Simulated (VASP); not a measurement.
# SiC in VASP: single point with PBEsol+D4

Aim: the single point of SiC with PBEsol+D4.

Program: VASP 6.6.1. These are calculated values, not measurements. Logs are shortened: lines on timing, memory, paths and dates and some standing lists are left out, and cuts for length are marked.

## (1) The cell of the first run

The cell holds a slab with vacuum, 8 atoms: a = 6.096 Å, b = 6.096 Å, c = 21.840 Å, α = 90.00°, β = 90.00°, γ = 120.00°.

## (2) Single point, PBEsol+D4

INCAR

```
PREC = Accurate
ENCUT = 520
EDIFF = 1E-6
ISMEAR = 0
SIGMA = 0.04
LREAL = F
LASPH = T
NELM = 120
ALGO = Normal
ISIF = 2
LWAVE = F
LCHARG = F
LDIPOL = T
IDIPOL = 3
DIPOL = 0.5 0.5 0.662
GGA = PS
IVDW = 13
NBANDS = 26
GGA_COMPAT = F
NELMDL = -8
```

KPOINTS

```
regular mesh
0
Gamma
  6 6 1
```

POSCAR

```
SiC
1.0
    0.0000000000      6.0963300302      0.0000000000
   -5.2795767129     -3.0481650151      0.0000000000
    0.0000000000      0.0000000000     21.8400000000
Si C
4 4
Direct
    0.4166670000      0.3333330000      0.6601327500
    0.4179646976      0.8337820926      0.6624604914
    0.9172513527      0.3335302120      0.6631571464
    0.9178517625      0.8328582126      0.6623229247
    0.5838168392      0.1673524613      0.6623599419
    0.5845474400      0.6668769508      0.6609936171
    0.0830038892      0.1660776989      0.6623697068
    0.0850933947      0.6667114805      0.6661476275
```

Potentials or basis: VASP PAW PBE potentials, release 64 (Si, C).

Started as:

```bash
cat potpaw_PBE.64/Si/POTCAR potpaw_PBE.64/C/POTCAR > POTCAR
mpirun -np 1 vasp_std > vasp.out
```

OUTCAR:

```text
PREC = Accurate
   ENCUT = 520
   EDIFF = 1E-6
   ISMEAR = 0
   LREAL = F
   LASPH = T
   NELM = 120
   ISIF = 2
   GGA = PS
   IVDW = 13
   NELMDL = -8

 ion  position               nearest neighbor table
   1  0.417  0.333  0.660-   5 1.76   6 1.76   7 1.76   3 3.05   4 3.05   2 3.05   2 3.05   4 3.05
                             3 3.05
   2  0.418  0.834  0.662-   8 1.76   6 1.76   5 1.76   3 3.05   4 3.05   1 3.05   1 3.05   4 3.05
                             3 3.05
   3  0.917  0.334  0.663-   7 1.76   8 1.76   5 1.76   4 3.04   2 3.05   1 3.05   2 3.05   1 3.05
                             4 3.05
   4  0.918  0.833  0.662-   7 1.76   6 1.76   8 1.76   3 3.04   2 3.05   1 3.05   2 3.05   1 3.05
                             3 3.05
   5  0.584  0.167  0.662-   1 1.76   3 1.76   2 1.76
   6  0.585  0.667  0.661-   4 1.76   2 1.76   1 1.76
   7  0.083  0.166  0.662-   3 1.76   4 1.76   1 1.76
   8  0.085  0.667  0.666-   2 1.76   3 1.76   4 1.76

  LATTYP: Found a hexagonal cell.
 ALAT       =     6.0963300302
 C/A-ratio  =     3.5824832140

  Lattice vectors:

 A1 = (   0.0000000000,   6.0963300302,   0.0000000000)
 A2 = (  -5.2795767129,  -3.0481650151,   0.0000000000)
 A3 = (   0.0000000000,   0.0000000000,  21.8400000000)

Analysis of symmetry for initial positions (statically):
=====================================================================
 Subroutine PRICEL returns:
 Original cell was already a primitive cell.

 Routine SETGRP: Setting up the symmetry group for a
 hexagonal supercell.

 Subroutine GETGRP returns: Found  1 space group operations
 (whereof  1 operations were pure point group operations)
 out of a pool of 24 trial point group operations.

The static configuration has the point symmetry C_1 .

Analysis of symmetry for dynamics (positions and initial velocities):
=====================================================================
 Subroutine PRICEL returns:
 Original cell was already a primitive cell.

 Routine SETGRP: Setting up the symmetry group for a
 hexagonal supercell.

 Subroutine GETGRP returns: Found  1 space group operations
 (whereof  1 operations were pure point group operations)
 out of a pool of 24 trial point group operations.

The dynamic configuration has the point symmetry C_1 .

 Subroutine INISYM returns: Found  1 space group operations
 (whereof  1 operations are pure point group operations),
 and found     1 'primitive' translations

----------------------------------------------------------------------------------------

                                     Primitive cell

  volume of cell :     702.9432

  direct lattice vectors                    reciprocal lattice vectors
     0.000000000  6.096330030  0.000000000    -0.094704562  0.164033114  0.000000000
    -5.279576713 -3.048165015  0.000000000    -0.189409124  0.000000000  0.000000000
     0.000000000  0.000000000 21.840000000     0.000000000  0.000000000  0.045787546

  length of vectors
     6.096330030  6.096330062 21.840000000     0.189409125  0.189409124  0.045787546

  position of ions in fractional coordinates (direct lattice)
     0.416667000  0.333333000  0.660132750
     0.417964698  0.833782093  0.662460491
     0.917251353  0.333530212  0.663157146
     0.917851762  0.832858213  0.662322925
     0.583816839  0.167352461  0.662359942
     0.584547440  0.666876951  0.660993617
     0.083003889  0.166077699  0.662369707
     0.085093395  0.666711480  0.666147628

  ion indices of the primitive-cell ions
   primitive index   ion index
                 1           1
                 2           2
                 3           3
                 4           4
                 5           5
                 6           6
                 7           7
                 8           8

----------------------------------------------------------------------------------------

 KPOINTS: regular mesh

Automatic generation of k-mesh.
 Grid dimensions read from file:
 generate k-points for:    6    6    1

 Generating k-lattice:

  Cartesian coordinates                     Fractional coordinates (reciprocal lattice)
    -0.015784094  0.027338852  0.000000000     0.166666667 -0.000000000  0.000000000
    -0.031568187  0.000000000  0.000000000     0.000000000  0.166666667  0.000000000
     0.000000000  0.000000000  0.045787546     0.000000000  0.000000000  1.000000000

  Length of vectors
     0.031568187  0.031568187  0.045787546

  Shift w.r.t. Gamma in fractional coordinates (k-lattice)
     0.000000000  0.000000000  0.000000000

 Subroutine IBZKPT returns following result:
 ===========================================

 Found     20 irreducible k-points:

 Following reciprocal coordinates:
            Coordinates               Weight
  0.000000  0.000000  0.000000      1.000000
  0.166667 -0.000000  0.000000      2.000000
  0.000000  0.166667  0.000000      2.000000
 -0.166667  0.166667  0.000000      2.000000
  0.333333 -0.000000  0.000000      2.000000
  0.000000  0.333333  0.000000      2.000000
[... 12 lines left out ...]
  0.500000 -0.166667  0.000000      2.000000
  0.333333  0.333333  0.000000      2.000000
   k-points           NKPTS =     20   k-points in BZ     NKDIM =     20   number of bands    NBANDS=     26
   number of dos      NEDOS =    301   number of ions     NIONS =      8
   total plane-waves  NPLWV = 373248
   dimension x,y,z NGX =    48 NGY =   48 NGZ =  162
   dimension x,y,z NGXF=    96 NGYF=   96 NGZF=  324
   ions per type =               4   4
   NGX,Y,Z   is equivalent  to a cutoff of  13.09, 13.09, 12.33 a.u.
   NGXF,Y,Z  is equivalent  to a cutoff of  26.18, 26.18, 24.66 a.u.
 SYSTEM =  unknown system
   PREC   = accura    normal or accurate (medium, high low for compatibility)
   ISTART =      0    job   : 0-new  1-cont  2-samecut
   ICHARG =      2    charge: 1-file 2-atom 10-const
   ISPIN  =      1    spin polarized calculation?
   LNONCOLLINEAR =      F non collinear calculations
   LSORBIT =      F    spin-orbit coupling
   LASPH  =      T    aspherical Exc in radial PAW
   ENCUT  =  520.0 eV  38.22 Ry    6.18 a.u.  11.34 11.34 40.61*2*pi/ulx,y,z
   NELM   =    120;   NELMIN=  2; NELMDL= -8     # of ELM steps
   EDIFF  = 0.1E-05   stopping-criterion for ELM
   LREAL  =      F    real-space projection
   EDIFFG = 0.1E-04   stopping-criterion for IOM
   NSW    =      0    number of steps for IOM
   IBRION =     -1    ionic relax: 0-MD 1-quasi-New 2-CG
   NFREE  =      0    steps in history (QN), initial steepest desc. (CG)
   ISIF   =      2    stress and relaxation
   ISYM   =      2    0-nonsym 1-usesym 2-fastsym
   POTIM  = 0.5000    time-step for ionic-motion
   TEBEG  =    0.0;   TEEND  =   0.0 temperature during run
   PSTRESS=    0.0 pullay stress
   NELECT =      32.0000    total number of electrons
   NUPDOWN=      -1.0000    fix difference up-down
   EMIN   =  10.00;   EMAX   =-10.00  energy-range for DOS
   EFERMI =   0.00;   METHOD = LEGACY
   ISMEAR =     0;   SIGMA  =   0.04  broadening in eV -4-tet -1-fermi 0-gaus
   EFERMI_NEDOS =   21; number of points for ismear=-14 and -15
   IALGO  =     38    algorithm
   IMIX   =      4    mixing-type and parameters
     AMIX     =   0.40;   BMIX     =  1.00
     AMIX_MAG =   1.60;   BMIX_MAG =  1.00
  volume/ion in A,a.u.               =      87.87       592.96
  Fermi-wavevector in a.u.,A,eV,Ry     =   0.584545  1.104630  4.649017  0.341693
  Thomas-Fermi vector in A             =   1.630283
   LORBIT       =      0    0 simple, 1 ext, 2 COOP (PROOUT), +10 PAW based schemes
   GGA     = PS    functional components
   LHFCALC =     F    Hartree Fock is set to
   AEXX    =    0.0000 exact exchange contribution
   IVDW    =    13    specifies the selected vdW correction
   LEPSILON=     F    determine dielectric tensor
   LRPA    =     F    only Hartree local field effects (RPA)
 non-spin polarized calculation
 Gauss-broadening in eV      SIGMA  =   0.04
  energy-cutoff  :      520.00
  volume of cell :      702.94
 maximum number of plane-waves:     18951
 NGX is ok and might be reduce to    48
   NGX = 23   NGY = 23   NGZ = 81

 dipolmoment           0.000000      0.000000     -0.000001 electrons x Angstroem

 number of electron      31.9999997 magnetization

 dipolmoment           0.000000      0.000000      0.019805 electrons x Angstroem

 Free energy of the ion-electron system (eV)
  ---------------------------------------------------
  ext. energy  EPLUGINS =         0.00000000
  ---------------------------------------------------
  free energy    TOTEN  =       -58.69809262 eV

  energy without entropy =      -58.69809262  energy(sigma->0) =      -58.69809262

 E-fermi :  -3.3521     XC(G=0):  -2.0023

 val. band max:       -3.5535962705   @ k =   0.3333   0.3333   0.0000
 cond. band min:      -0.9829006399   @ k =   0.0000   0.0000   0.0000
 fundamental gap:      2.5706956307
 Fermi energy:        -3.3521304693

 k-point     1 :       0.0000    0.0000    0.0000
  band No.  band energies     occupation
      1     -17.3889      2.00000
      2     -14.2889      2.00000
      3     -14.2800      2.00000
      4     -14.2783      2.00000
      5     -11.5142      2.00000
      6     -11.5112      2.00000
[... 18 lines left out ...]
     25       1.6032      0.00000
     26       2.3802      0.00000

 k-point     2 :       0.1667   -0.0000    0.0000
  band No.  band energies     occupation
      1     -17.2703      2.00000
      2     -14.7560      2.00000
      3     -14.3584      2.00000
      4     -14.3506      2.00000
      5     -11.2603      2.00000
      6     -11.2539      2.00000
[... 18 lines left out ...]
     25       1.7552      0.00000
[... 492 lines left out ...]
     25       2.6431      0.00000
     26       2.9066      0.00000

 k-point    20 :       0.3333    0.3333    0.0000
  band No.  band energies     occupation
      1     -16.0175      2.00000
      2     -16.0106      2.00000
      3     -16.0082      2.00000
      4     -13.6620      2.00000
      5     -10.7718      2.00000
      6      -9.3523      2.00000
[... 18 lines left out ...]
     25       3.1412      0.00000
     26       3.1458      0.00000

------------------------ aborting loop because EDIFF is reached ----------------------------------------

 vacuum level on the upper side and lower side of the slab       (xc-potential included)         0.046        -0.063

  DFT-D4 for vdW energy calculation

  Edisp (eV):   -0.54948

  FORCE on cell =-STRESS in cart. coord.  units (eV):
  Direction    XX          YY          ZZ          XY          YZ          ZX
  --------------------------------------------------------------------------------------
  -------------------------------------------------------------------------------------
  Total       6.28097     6.23855    -0.05135     0.00133    -0.00507    -0.00100
  in kB      14.31585    14.21916    -0.11705     0.00304    -0.01156    -0.00227
  external pressure =        9.47 kB  Pullay stress =        0.00 kB

 VOLUME and BASIS-vectors are now :
 -----------------------------------------------------------------------------
  energy-cutoff  :      520.00
  volume of cell :      702.94
      direct lattice vectors                 reciprocal lattice vectors
     0.000000000  6.096330030  0.000000000    -0.094704562  0.164033114  0.000000000
    -5.279576713 -3.048165015  0.000000000    -0.189409124  0.000000000  0.000000000
     0.000000000  0.000000000 21.840000000     0.000000000  0.000000000  0.045787546

 POSITION                                       TOTAL-FORCE (eV/Angst)
 -----------------------------------------------------------------------------------
     -1.75986      1.52409     14.41730        -0.010342     -0.028115      0.292037
     -4.40202      0.00655     14.46814        -0.019832      0.040384      0.063620
     -1.76090      4.57521     14.48335         0.013276     -0.015273      0.005593
     -4.39714      3.05684     14.46513         0.015403     -0.000261      0.088012
     -0.88355      3.04902     14.46594         0.039317      0.030511     -0.097961
     -3.52083      1.53084     14.43610         0.028672     -0.032292     -0.074056
     -0.87682     -0.00021     14.46615        -0.056712      0.092676     -0.104849
     -3.51995     -1.51349     14.54866        -0.009783     -0.087630     -0.172396
 -----------------------------------------------------------------------------------
    total drift:                               -0.000018      0.000150      0.000156

  FREE ENERGIE OF THE ION-ELECTRON SYSTEM (eV)
  ---------------------------------------------------
  free  energy   TOTEN  =       -59.2475744222 eV

  energy  without entropy=      -59.2475744222  energy(sigma->0) =      -59.24757442

 vacuum level on the upper side and lower side of the slab         1.589         1.477
```

Wall time 17 min (1 thread of Oxide Virtual Turin-like, shared host); peak memory 0.88 GiB.

What came out:

```
Free energy                : -59.2476 eV
Largest force              : 0.294 eV/Å
Band gap on the k mesh     : 2.57 eV
Dispersion energy per atom : -0.069 eV
```

Forces on the atoms (eV/Å):
```
Si  -0.010 -0.028  0.292
Si  -0.020  0.040  0.064
Si   0.013 -0.015  0.006
Si   0.015  0.000  0.088
C    0.039  0.031 -0.098
C    0.029 -0.032 -0.074
C   -0.057  0.093 -0.105
C   -0.010 -0.088 -0.172
```

Levels at points of the mesh, in eV from the valence-band top:
```tsv
k point	band 12	band 13	band 14	band 15	band 16	band 17	band 18	band 19	band 20	band 21
(0.00, 0.00, 0.00)	-1.25	-1.24	-0.73	-0.71	-0.70	2.57	2.59	2.60	3.20	4.06
(0.50, 0.00, 0.00)	-2.82	-2.14	-2.12	-0.94	-0.92	3.52	3.54	4.28	4.31	5.61
(0.00, 0.50, 0.00)	-2.82	-2.14	-2.12	-0.94	-0.92	3.51	3.55	4.28	4.32	5.62
(0.50, 0.50, 0.00)	-2.82	-2.13	-2.12	-0.94	-0.92	3.52	3.55	4.28	4.31	5.61
```

Caveat: the PAW data sets were made with another functional, which shifts forces and pressure a little.
